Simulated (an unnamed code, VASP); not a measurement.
Two plane-wave programs on Zn2CdSe3

```
Zn Cd Se
1.0
    -2.07731    2.07731    8.85716
     2.07731   -2.07731    8.85716
     2.07731    2.07731   -8.85716
Zn Cd Se
2 1 3
Direct
  0.67155 0.67155 0.00000
  0.32845 0.32845 0.00000
  0.00000 0.00000 0.00000
  0.59373 0.09373 0.50000
  0.25000 0.75000 0.50000
  0.90627 0.40627 0.50000
```

Alike in both runs: functional PBE; k mesh 6 × 6 × 6; occupations gaussian, width 0.1 eV; no spin polarisation.

The unnamed code relaxed the structure, and its values are those at the end. VASP's run is a single point on that final structure, the one shown.

|  | VASP | unnamed code |
| --- | --- | --- |
| version | VASP 6.6.1 | unnamed code |
| potentials or method | VASP PAW PBE potentials, release 64 (Zn, Cd, Se) | scalar-relativistic, plane waves, PAW |
| plane-wave cutoff (eV) | 520 | 420 |
| valence electrons in the cell | 54 | 92 |

```tsv
	VASP	unnamed code	unnamed code less VASP
gap on the k mesh at the Fermi level (eV)	0.83	0.83	-0.001
least direct gap on the mesh (eV)	0.83	0.83	-0.001
pressure (GPa)	0.2	0.0	-0.23
rms of the force components (eV/Å)	0.001	0.004	+0.0029
```

VASP's potentials hold 54 valence electrons a cell and the unnamed code's 92, so a difference there can come from the potentials and not from the codes.

How long it took:

|  | unnamed code | VASP |
| --- | --- | --- |
| wall time | 165 s | not given |
| run on | 1 thread | 1 core |
| processor | Intel Xeon at 2.5 GHz (Skylake/Cascade Lake) | AMD EPYC 9R45 (Zen 5) |
| launch command | `dft run input.yaml --threads 1 --pin off --max-ram 2560MiB --backend cpu --events-out ev --progress --plain --runs-dir out` | `mpirun -np 1 vasp_std > vasp.out` |

Each time is that of a single run on a shared host, so it is rough. The unnamed code's time covers its whole relaxation, of 4 steps. The unnamed code was a development build. These times show the scale of the cost.
